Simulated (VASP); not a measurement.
Input of a VASP 6.6.1 run:

The input INCAR:

```
ALGO     = Normal         # electronic algorithm
EDIFF    = 1E-6           # SCF threshold, eV
ENCUT    = 520            # plane-wave cutoff, eV
GGA      = PE             # functional
ISIF     = 2              # what is computed and relaxed
ISMEAR   = 0              # smearing method
ISPIN    = 2              # spin polarisation
LASPH    = T              # aspherical terms in the spheres
LCHARG   = F              # write CHGCAR
LORBIT   = 11             # projections on sites
LREAL    = F              # projectors in reciprocal space
LWAVE    = F              # write WAVECAR
MAGMOM   = 0 0 1          # initial moments
NBANDS   = 16             # bands
NELM     = 150            # most SCF steps
PREC     = Accurate       # precision mode
SIGMA    = 0.1            # smearing width, eV
```

KPOINTS

```
k-points
0
Gamma
  6 6 6
```

File POSCAR:

```
B2C
1.0
    2.6244497575      0.0000000000      0.0000000000
   -1.3122248787      2.2728401609      0.0000000000
    0.0000000000      0.0000000000      3.3288020710
B C
2 1
Direct
    0.0000000000      0.0000000000      0.7452180371
    0.0000000000      0.0000000000      0.2547819629
    0.3333333333      0.6666666667      0.5000000000
```

Potentials or basis: VASP PAW PBE potentials, release 64 (B, C).

Run with:

```sh
$ cat potpaw_PBE.64/B/POTCAR potpaw_PBE.64/C/POTCAR > POTCAR
$ mpirun -np 1 vasp_std > vasp.out
```

Task: Estimate the net moment.

Result: 0.00 μB per cell.

Task: Predict the pressure.

Result: 0.5 GPa.

Forces on the atoms (eV/Å):
```
B    0.000  0.000 -0.025
B    0.000  0.000  0.025
C    0.000  0.000  0.000
```

Caveat: the k points lie up to 0.46 Å⁻¹ apart, too coarse for converged energies and pressures of a metal.

Run time: the PBE single point behind this (3 atoms in its input) took 8.2 s (wall time) on one MPI rank of Intel Xeon 8481C. The host was shared with other jobs, which can slow a run.
